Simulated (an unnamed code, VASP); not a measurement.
## SnO: VASP beside the unnamed code

Contents of INCAR:

```
PREC = Accurate
ENCUT = 520
EDIFF = 1E-6
ISMEAR = 0
SIGMA = 0.05
LREAL = False
LASPH = True
NELM = 80
ALGO = Normal
ISIF = 2
LWAVE = False
LCHARG = True
GGA = PS
LELF = True
LVHAR = True
NBANDS = 28
```

The input KPOINTS:

```
regular mesh
0
Gamma
  8 6 8
```

File POSCAR:

```
SnO
1.0
    3.5642766451      0.0000000000      0.0000000000
    0.0000000000      6.1328590783      0.0000000000
    0.0000000000      0.0000000000      3.8941648049
Sn O
2 2
Direct
    0.0000000000      0.2337892808      0.5261742991
    0.5000000000      0.7662107192      0.0261742991
    0.0000000000      0.8853564082      0.7238267009
    0.5000000000      0.1146435918      0.2238267009
```

Input for the unnamed code:

```yaml
crystal:
  lattice:
    - [3.5642766451, 0.0, 0.0]
    - [0.0, 6.1328590783, 0.0]
    - [0.0, 0.0, 3.8941648049]
  atoms:
    - { symbol: Sn, position: [0.0, 0.2337892808, 0.5261742991] }
    - { symbol: Sn, position: [0.5, 0.7662107192, 0.0261742991] }
    - { symbol: O, position: [0.0, 0.8853564082, 0.7238267009] }
    - { symbol: O, position: [0.5, 0.1146435918, 0.2238267009] }
basis:
  ecutwfc: 420
kpoints:
  mp_grid: { grid: [8, 6, 8] }
hamiltonian:
  xc: pbesol
scf:
  occupations: { method: gaussian, width: 0.05 }
output:
  forces: true
  stress: true
  eigenvalues: true
```

Change from the starting cell: strain +0.0750 x Voigt [1, 1, 0, 0, 0, 0], atoms carried along.

Alike in both runs: task single point; functional PBEsol; k mesh 8 × 6 × 8; occupations gaussian, width 0.05 eV; no spin polarisation.

|  | VASP | unnamed code |
| --- | --- | --- |
| version | VASP 6.6.1 | unnamed code |
| potentials or method | VASP PAW PBE potentials, release 64 (Sn_d, O) | scalar-relativistic, plane waves, PAW |
| plane-wave cutoff (eV) | 520 | 420 |
| valence electrons in the cell | 40 | 40 |

The unnamed code gave:

- gap on the k mesh at the Fermi level (eV): 1.38
- least direct gap on the mesh (eV): 2.19
- pressure (GPa): -10.2
- traceless stress, the component that is largest in VASP (GPa): 3.32
- rms of the force components (eV/Å): 0.800

Question: Which values does VASP return?

Answer: gap on the k mesh at the Fermi level (eV): 1.37; least direct gap on the mesh (eV): 2.18; pressure (GPa): -10.1; traceless stress, the component that is largest in VASP (GPa): 3.25; rms of the force components (eV/Å): 0.778.

VASP's potentials were made for PBE, not for PBEsol. Atom by atom the forces differ by 0.023 eV/Å (rms over components). With one functional, cell and mesh, what is left measures potentials, basis and numerics.
